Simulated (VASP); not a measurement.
# ZrO2 (Fm-3m) in VASP: further runs, part 2 of 2

VASP 6.6.1. The steps go on from the part before.

### 3 Single point, PBE-based global hybrid with 20 % exact exchange

Contents of POSCAR:

```
ZrO2
1.0
    0.0000000000      2.5350000000      2.5350000000
    2.5350000000      0.0000000000      2.5350000000
    2.5350000000      2.5350000000      0.0000000000
Zr O
1 2
Direct
    0.0000000000      0.0000000000      0.0000000000
    0.2500000000      0.2500000000      0.2500000000
    0.7500000000      0.7500000000      0.7500000000
```

Contents of INCAR.step1:

```
PREC = Accurate
ENCUT = 520
EDIFF = 1E-5
ISMEAR = 0
SIGMA = 0.01
LREAL = F
LASPH = T
NELM = 120
ALGO = Normal
ISIF = 2
LWAVE = T
LCHARG = F
GGA = PE
NBANDS = 19
GGA_COMPAT = F
```

Contents of INCAR.step2:

```
PREC = Accurate
ENCUT = 520
EDIFF = 1E-6
ISMEAR = 0
SIGMA = 0.01
LREAL = F
LASPH = T
NELM = 120
ALGO = Normal
ISIF = 2
LWAVE = F
LCHARG = F
GGA = PE
LHFCALC = T
AEXX = 0.2
PRECFOCK = Normal
ISTART = 1
NBANDS = 19
GGA_COMPAT = F
```

Contents of KPOINTS:

```
regular mesh
0
Gamma
  4 4 4
```

Potentials or basis: VASP PAW PBE potentials, release 64 (Zr_sv, O).

Command:

```bash
$ cat potpaw_PBE.64/Zr_sv/POTCAR potpaw_PBE.64/O/POTCAR > POTCAR
$ cp INCAR.step1 INCAR
$ mpirun -np 1 vasp_std > vasp.out
$ cp INCAR.step2 INCAR
$ mpirun -np 1 vasp_std > vasp.out
```

OUTCAR:

```text
PREC = Accurate
   ENCUT = 520
   EDIFF = 1E-6
   ISMEAR = 0
   LREAL = F
   LASPH = T
   NELM = 120
   ISIF = 2
   GGA = PE
   LHFCALC = T
   AEXX = 0.2
   PRECFOCK = Normal
   ISTART = 1

 ion  position               nearest neighbor table
   1  0.000  0.000  0.000-   3 2.20   3 2.20   3 2.20   2 2.20   3 2.20   2 2.20   2 2.20   2 2.20

   2  0.250  0.250  0.250-   1 2.20   1 2.20   1 2.20   1 2.20
   3  0.750  0.750  0.750-   1 2.20   1 2.20   1 2.20   1 2.20

  LATTYP: Found a face centered cubic cell.
 ALAT       =     5.0700000000

  Lattice vectors:

 A1 = (   0.0000000000,   2.5350000000,   2.5350000000)
 A2 = (   2.5350000000,   0.0000000000,   2.5350000000)
 A3 = (   2.5350000000,   2.5350000000,   0.0000000000)

Analysis of symmetry for initial positions (statically):
=====================================================================
 Subroutine PRICEL returns:
 Original cell was already a primitive cell.

 Routine SETGRP: Setting up the symmetry group for a
 face centered cubic supercell.

 Subroutine GETGRP returns: Found 48 space group operations
 (whereof 48 operations were pure point group operations)
 out of a pool of 48 trial point group operations.

The static configuration has the point symmetry O_h .

Analysis of symmetry for dynamics (positions and initial velocities):
=====================================================================
 Subroutine PRICEL returns:
 Original cell was already a primitive cell.

 Routine SETGRP: Setting up the symmetry group for a
 face centered cubic supercell.

 Subroutine GETGRP returns: Found 48 space group operations
 (whereof 48 operations were pure point group operations)
 out of a pool of 48 trial point group operations.

The dynamic configuration has the point symmetry O_h .

 Subroutine INISYM returns: Found 48 space group operations
 (whereof 48 operations are pure point group operations),
 and found     1 'primitive' translations

----------------------------------------------------------------------------------------

                                     Primitive cell

  volume of cell :      32.5810

  direct lattice vectors                    reciprocal lattice vectors
     0.000000000  2.535000000  2.535000000    -0.197238659  0.197238659  0.197238659
     2.535000000  0.000000000  2.535000000     0.197238659 -0.197238659  0.197238659
     2.535000000  2.535000000  0.000000000     0.197238659  0.197238659 -0.197238659

  length of vectors
     3.585031381  3.585031381  3.585031381     0.341627378  0.341627378  0.341627378

  position of ions in fractional coordinates (direct lattice)
     0.000000000  0.000000000  0.000000000
     0.250000000  0.250000000  0.250000000
     0.750000000  0.750000000  0.750000000

  ion indices of the primitive-cell ions
   primitive index   ion index
                 1           1
                 2           2
                 3           3

[... 24 lines left out ...]
 Found      8 irreducible k-points:

 Following reciprocal coordinates:
            Coordinates               Weight
  0.000000  0.000000  0.000000      1.000000
  0.250000  0.000000  0.000000      8.000000
  0.500000  0.000000  0.000000      4.000000
  0.250000  0.250000  0.000000      6.000000
  0.500000  0.250000  0.000000     24.000000
 -0.250000  0.250000  0.000000     12.000000
  0.500000  0.500000  0.000000      3.000000
 -0.250000  0.500000  0.250000      6.000000
   k-points           NKPTS =      8   k-points in BZ     NKDIM =     64   number of bands    NBANDS=     19
   number of dos      NEDOS =    301   number of ions     NIONS =      3
   total plane-waves  NPLWV =  21952
   dimension x,y,z NGX =    28 NGY =   28 NGZ =   28
   dimension x,y,z NGXF=    56 NGYF=   56 NGZF=   56
   ions per type =               1   2
   NGX,Y,Z   is equivalent  to a cutoff of  12.98, 12.98, 12.98 a.u.
   NGXF,Y,Z  is equivalent  to a cutoff of  25.97, 25.97, 25.97 a.u.
 SYSTEM =  unknown system
   PREC   = accura    normal or accurate (medium, high low for compatibility)
   ISTART =      1    job   : 0-new  1-cont  2-samecut
   ICHARG =      0    charge: 1-file 2-atom 10-const
   ISPIN  =      1    spin polarized calculation?
   LNONCOLLINEAR =      F non collinear calculations
   LSORBIT =      F    spin-orbit coupling
   LASPH  =      T    aspherical Exc in radial PAW
   ENCUT  =  520.0 eV  38.22 Ry    6.18 a.u.   6.67  6.67  6.67*2*pi/ulx,y,z
   NELM   =    120;   NELMIN=  2; NELMDL=  0     # of ELM steps
   EDIFF  = 0.1E-05   stopping-criterion for ELM
   LREAL  =      F    real-space projection
   EDIFFG = 0.1E-04   stopping-criterion for IOM
   NSW    =      0    number of steps for IOM
   IBRION =     -1    ionic relax: 0-MD 1-quasi-New 2-CG
   NFREE  =      0    steps in history (QN), initial steepest desc. (CG)
   ISIF   =      2    stress and relaxation
   ISYM   =      3    0-nonsym 1-usesym 2-fastsym
   POTIM  = 0.5000    time-step for ionic-motion
   TEBEG  =    0.0;   TEEND  =   0.0 temperature during run
   PSTRESS=    0.0 pullay stress
   NELECT =      24.0000    total number of electrons
   NUPDOWN=      -1.0000    fix difference up-down
   EMIN   =  10.00;   EMAX   =-10.00  energy-range for DOS
   EFERMI =   0.00;   METHOD = LEGACY
   ISMEAR =     0;   SIGMA  =   0.01  broadening in eV -4-tet -1-fermi 0-gaus
   EFERMI_NEDOS =   21; number of points for ismear=-14 and -15
   IALGO  =     38    algorithm
   IMIX   =      1    mixing-type and parameters
     AMIX     =   0.40;   BMIX     =  1.00
     AMIX_MAG =   1.60;   BMIX_MAG =  1.00
  volume/ion in A,a.u.               =      10.86        73.29
  Fermi-wavevector in a.u.,A,eV,Ry     =   1.478509  2.793977 29.742181  2.185989
  Thomas-Fermi vector in A             =   2.592781
   LORBIT       =      0    0 simple, 1 ext, 2 COOP (PROOUT), +10 PAW based schemes
   GGA     = PE    functional components
   LHFCALC =     T    Hartree Fock is set to
   PRECFOCK=normal    Normal, Fast or Accurate (Low or Medium for compatibility)
   ENCUT4O =  -1.0   cutoff for four orbital integrals eV
   NKREDX  =     1    reduce k-point grid by
   NKREDY  =     1    reduce k-point grid by
   NKREDZ  =     1    reduce k-point grid by
   AEXX    =    0.2000 exact exchange contribution
   HFSCREEN=    0.0000 screening length (either q_TF or 0.3 A-1)
   HFSCREENC=   0.0000 screening length for correlation (either q_TF or 0.3 A-1)
   ENCUTFOCK=  -1.0 apply spherical cutoff to Coloumb kernel
   IVDW    =     0    specifies the selected vdW correction
   LEPSILON=     F    determine dielectric tensor
   LRPA    =     F    only Hartree local field effects (RPA)
 non-spin polarized calculation
 Gauss-broadening in eV      SIGMA  =   0.01
  energy-cutoff  :      520.00
  volume of cell :       32.58
 maximum number of plane-waves:       893
 NGX is ok and might be reduce to    28
  NGX = 20; NGY = 20; NGZ = 20

 number of electron      23.9999991 magnetization

 Free energy of the ion-electron system (eV)
  ---------------------------------------------------
  ext. energy  EPLUGINS =         0.00000000
  ---------------------------------------------------
  free energy    TOTEN  =       -35.08927686 eV

  energy without entropy =      -35.08927686  energy(sigma->0) =      -35.08927686

 E-fermi :   6.4022     XC(G=0):  -9.8136

 val. band max:        6.2498178417   @ k =   0.5000   0.5000   0.0000
 cond. band min:      11.5458938241   @ k =   0.0000   0.0000   0.0000
 fundamental gap:      5.2960759825
 Fermi energy:         6.4021770110

 k-point     1 :       0.0000    0.0000    0.0000
  band No.  band energies     occupation
      1     -44.1094      2.00000
      2     -20.7845      2.00000
      3     -20.7845      2.00000
      4     -20.7845      2.00000
      5     -13.3899      2.00000
      6     -10.6593      2.00000
[... 153 lines left out ...]
      6     -11.4663      2.00000
[... 11 lines left out ...]
     18      20.6598      0.00000
     19      24.5593      0.00000

------------------------ aborting loop because EDIFF is reached ----------------------------------------

  FORCE on cell =-STRESS in cart. coord.  units (eV):
  Direction    XX          YY          ZZ          XY          YZ          ZX
  --------------------------------------------------------------------------------------
  -------------------------------------------------------------------------------------
  Total        0.3453098      0.3453098      0.3453098     -0.0000000      0.0000000      0.0000000
  in kB       16.9806998     16.9806998     16.9806998     -0.0000000      0.0000000      0.0000000
  external PRESSURE =      16.9806998 kB  Pullay stress =       0.0000000 kB

 VOLUME and BASIS-vectors are now :
 -----------------------------------------------------------------------------
  energy-cutoff  :      520.00
  volume of cell :       32.58
      direct lattice vectors                 reciprocal lattice vectors
     0.000000000  2.535000000  2.535000000    -0.197238659  0.197238659  0.197238659
     2.535000000  0.000000000  2.535000000     0.197238659 -0.197238659  0.197238659
     2.535000000  2.535000000  0.000000000     0.197238659  0.197238659 -0.197238659

 POSITION                                       TOTAL-FORCE (eV/Angst)
 -----------------------------------------------------------------------------------
      0.00000      0.00000      0.00000         0.000000     -0.000000      0.000000
      1.26750      1.26750      1.26750         0.000000      0.000000      0.000000
      3.80250      3.80250      3.80250        -0.000000     -0.000000     -0.000000
 -----------------------------------------------------------------------------------
    total drift:                                0.000000      0.000000      0.000000

  FREE ENERGIE OF THE ION-ELECTRON SYSTEM (eV)
  ---------------------------------------------------
  free  energy   TOTEN  =       -35.0892768646 eV

  energy  without entropy=      -35.0892768646  energy(sigma->0) =      -35.08927686
```

Wall time 8 min (1 thread of Intel Xeon 8259CL, shared host); peak memory 0.17 GiB.

Results:

```
Free energy            : -35.0893 eV
Pressure               : 1.7 GPa
Band gap on the k mesh : 5.30 eV (least direct gap 5.72 eV)
```

Caveat: the k points lie up to 0.54 Å⁻¹ apart; the PAW data sets were made with another functional, which shifts forces and pressure a little. A k mesh can miss the band edges.

### 4 Single point, PBE-based global hybrid with 35 % exact exchange

POSCAR is that of step 3.

Contents of INCAR.step1:

```
SYSTEM = ZrO2
  ALGO = Normal
  EDIFF = 1E-5
  ENCUT = 520
  GGA = PE
  GGA_COMPAT = .FALSE.
  ISIF = 2
  ISMEAR = 0
  LASPH = .TRUE.
  LREAL = .FALSE.
  LWAVE = .TRUE.
  NBANDS = 19
  NELM = 120
  PREC = Accurate
  SIGMA = 0.01
```

Contents of INCAR.step2:

```
SYSTEM = ZrO2
  AEXX = 0.35
  ALGO = Normal
  EDIFF = 1E-6
  ENCUT = 520
  GGA = PE
  GGA_COMPAT = .FALSE.
  ISIF = 2
  ISMEAR = 0
  ISTART = 1
  LASPH = .TRUE.
  LCHARG = .TRUE.
  LELF = .TRUE.
  LHFCALC = .TRUE.
  LREAL = .FALSE.
  LVHAR = .TRUE.
  LWAVE = .FALSE.
  NBANDS = 19
  NELM = 120
  PREC = Accurate
  PRECFOCK = Normal
  SIGMA = 0.01
```

Contents of KPOINTS:

```
k-points
0
G
  4 4 4
  0 0 0
```

Command:

```bash
$ cat potpaw_PBE.64/Zr_sv/POTCAR potpaw_PBE.64/O/POTCAR > POTCAR
$ cp INCAR.step1 INCAR
$ mpirun -np 1 vasp_std > vasp.out
$ cp INCAR.step2 INCAR
$ mpirun -np 1 vasp_std > vasp.out
```

Wall time 8.8 min (1 thread of Intel Xeon 8259CL, shared host); peak memory 0.17 GiB.

Results (log left out):

| Item | Value |
| --- | --- |
| Free energy | -40.1009 eV |
| Pressure | -2.1 GPa |
| Band gap on the k mesh | 6.80 eV (least direct gap 7.17 eV) |

Levels at points of the mesh, in eV from the valence-band top:
| k point | band 9 | band 10 | band 11 | band 12 | band 13 | band 14 | band 15 | band 16 |
| --- | --- | --- | --- | --- | --- | --- | --- | --- |
| (0.00, 0.00, 0.00) | -5.91 | -0.62 | -0.62 | -0.62 | 6.80 | 6.80 | 9.89 | 13.43 |
| (0.50, 0.00, 0.00) | -2.87 | -2.84 | -1.90 | -1.90 | 7.52 | 7.52 | 9.75 | 12.38 |
| (0.50, 0.50, 0.00) | -3.61 | -1.66 | -1.66 | 0.00 | 7.17 | 8.46 | 9.45 | 10.99 |

Caveat: the k points lie up to 0.54 Å⁻¹ apart; the PAW data sets were made with another functional, which shifts forces and pressure a little.

### 5 The runs side by side

```tsv
level	share of exact exchange	gap on the mesh (eV)	pressure (GPa)
PBE-based global hybrid with 5 % exact exchange	0.05	3.85	5.7
PBE-based global hybrid with 20 % exact exchange	0.2	5.30	1.7
PBE-based global hybrid with 35 % exact exchange	0.35	6.80	-2.1
```

Alike in all rows: task single point; potentials or basis VASP PAW PBE potentials, release 64 (Zr_sv, O); no spin polarisation; cell as given; k mesh 4 × 4 × 4; cutoff (eV) 520; smearing gaussian 0.01 eV.

Caveats: all runs use coarse meshes; the PAW data sets were made with another functional, which shifts forces and pressure a little.

Absolute energies hang on the potentials; compare differences alone.
